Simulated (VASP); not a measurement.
Here is a VASP 6.6.1 calculation.

The input INCAR:

```
SYSTEM = RaB
PREC     = Accurate       ! precision mode
ENCUT    = 500            ! plane-wave cutoff, eV
EDIFF    = 1E-7           ! SCF threshold, eV
ISMEAR   = 0              ! smearing method
SIGMA    = 0.05           ! smearing width, eV
LREAL    = .FALSE.        ! projectors in reciprocal space
LASPH    = .TRUE.         ! aspherical terms in the spheres
NELM     = 120            ! most SCF steps
ALGO     = Normal         ! electronic algorithm
ISIF     = 4              ! what is computed and relaxed
LWAVE    = .FALSE.        ! write WAVECAR
LCHARG   = .FALSE.        ! write CHGCAR
GGA      = PE             ! functional
IBRION   = 2              ! ionic algorithm
NSW      = 60             ! ionic steps
EDIFFG   = -0.04          ! ionic threshold
GGA_COMPAT= .FALSE.      
NELMIN   = 4
```

Contents of KPOINTS:

```
Automatic mesh
0
G
  6 6 4
  0 0 0
```

Contents of POSCAR:

```
RaB
1.0
    4.4276015454      0.0000000000      0.0000000000
   -2.2138007727      3.8344154161      0.0000000000
    0.0000000000      0.0000000000      4.0082128028
Ra B
1 1
Direct
    0.0000000000      0.0000000000      0.0000000000
    0.6666666667      0.3333333333      0.5000000000
```

Potentials or basis: VASP PAW PBE potentials, release 64 (Ra_sv, B).

Run with:

```sh
$ cat potpaw_PBE.64/Ra_sv/POTCAR potpaw_PBE.64/B/POTCAR > POTCAR
$ mpirun -np 1 vasp_std > vasp.out
```

(1) Estimate the band gap on the k mesh.

Answers

(1) zero (an odd number of electrons rules out a gap without spin polarisation).

Caveat: the k points lie up to 0.39 Å⁻¹ apart in the final cell, too coarse for converged energies and pressures of a metal; spin-orbit coupling is left out, which moves the levels of the heavy elements; an odd number of electrons without spin polarisation forces a metal; a magnetic or distorted state may lie lower.

Cost: the PBE cell relaxation behind this (2 atoms in its input) took 42 s of wall time on one MPI rank of Intel Xeon 8259CL. The host was shared with other jobs, which can slow a run.
